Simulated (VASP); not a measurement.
## Ge2Pt3: single point with PBE

Ge2Pt3:

```
Ge Pt
1.0
     4.23419    0.00000    0.00000
    -2.11709    3.66691    0.00000
     0.00000    0.00000    5.61709
Ge Pt
2 3
Cartesian
  2.1171 1.2223 2.8085
  0.0000 2.4446 0.0000
  0.0000 0.0000 4.1402
  0.0000 0.0000 1.4768
  2.1171 1.2223 0.0000
```

The cell was generated, and may not be a known phase.

```json
{"Program": "VASP 6.6.1", "Task": "single point", "Functional": "PBE", "Potentials or basis": "VASP PAW PBE potentials, release 64 (Ge_d, Pt)", "Cutoff": "500 eV", "k mesh": "4 × 4 × 3", "Occupations": "gaussian, width 0.2 eV", "Spin": "no spin polarisation"}
```

```json
{
  "Pressure": "-0.1 GPa",
  "Largest force": "0.004 eV/Å",
  "Band gap on the k mesh": "zero (bands 29 and 30 overlap by 2.02 eV)"
}
```

Forces in eV/Å, atoms in the order of the input:
```
Ge   0.000  0.000  0.000
Ge   0.000  0.000  0.000
Pt   0.000  0.000 -0.004
Pt   0.000  0.000  0.004
Pt   0.000  0.000  0.000
```

Stress tensor (GPa, compression positive):
```
-0.05  0.00  0.00
 0.00 -0.05  0.00
 0.00  0.00 -0.13
```

Levels at points of the mesh, in eV from the Fermi level:
```tsv
k point	band 26	band 27	band 28	band 29	band 30	band 31
(0.00, 0.00, 0.00)	-0.88	-0.88	0.78	1.48	2.28	2.40
(0.50, 0.00, 0.00)	-1.90	-1.68	-1.63	-1.15	-0.54	-0.14
```

It used 29 s of CPU time on 1 thread of Intel Xeon 8481C, with other jobs on the host.

Caveat: the k points lie up to 0.43 Å⁻¹ apart, too coarse for converged energies and pressures of a metal; spin-orbit coupling is left out, which moves the levels of the heavy elements.
